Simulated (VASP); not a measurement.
Input of a VASP 6.6.1 run:

Contents of POSCAR:

```
SnO2
1.0
   -1.9995434671      1.9995434671      5.0255538771
    1.9995434671     -1.9995434671      5.0255538771
    1.9995434671      1.9995434671     -5.0255538771
Sn O
2 4
Direct
    0.7500000000      0.2500000000      0.5000000000
    0.0000000000      0.0000000000      0.0000000000
    0.7963663280      0.7963663280      0.0000000000
    0.9536336720      0.4536336720      0.5000000000
    0.2036336720      0.2036336720      0.0000000000
    0.5463663280      0.0463663280      0.5000000000
```

The input INCAR.step1:

```
ALGO = Normal ; EDIFF = 1E-4
ENCUT = 520 ; GGA = PE
ISMEAR = 0 ; LASPH = T
LCHARG = F ; LREAL = F
LWAVE = T ; NBANDS = 35
NELM = 60 ; PREC = Accurate
SIGMA = 0.05
```

INCAR.step2

```
ALGO = Normal ; EDIFF = 1E-6
ENCUT = 520 ; ISIF = 2
ISMEAR = 0 ; ISTART = 1
LASPH = T ; LCHARG = T
LELF = T ; LMIXTAU = T
LREAL = F ; LVHAR = T
LWAVE = F ; METAGGA = R2SCAN
NBANDS = 35 ; NELM = 60
PREC = Accurate ; SIGMA = 0.05
```

File KPOINTS:

```
k-points
0
Gamma
  10 10 10
```

Potentials or basis: VASP PAW PBE potentials, release 64 (Sn_d, O).

Launch:

```console
$ cat potpaw_PBE.64/Sn_d/POTCAR potpaw_PBE.64/O/POTCAR > POTCAR
$ cp INCAR.step1 INCAR
$ mpirun -np 1 vasp_std > vasp.out
$ cp INCAR.step2 INCAR
$ mpirun -np 1 vasp_std > vasp.out
```

Q: What does it give for the band gap on the k mesh?

A: 2.58 eV (least direct gap 3.02 eV).

Q: Predict the pressure.

A: 4.5 GPa.

Q: Predict the largest force.

A: 0.359 eV/Å.

Forces on the atoms (eV/Å):
```
Sn   0.000  0.000  0.000
Sn   0.000  0.000  0.000
O    0.000  0.000 -0.359
O    0.000  0.000  0.359
O    0.000  0.000  0.359
O    0.000  0.000 -0.359
```

Caveat: the cell differs from its parent crystal (strain -0.0150 x Voigt [0, 0, 1, 0, 0, 0]); the cell stands under pressure; the PAW data sets were made with another functional, which shifts forces and pressure a little; spin-orbit coupling is left out, which moves the levels of the heavy elements. A k mesh can miss the band edges.

Timing: the r2SCAN single point behind this (6 atoms in its input) took 70 min (wall time) on one MPI rank of virtual AMD Turin. The host was shared with other jobs, which can slow a run.
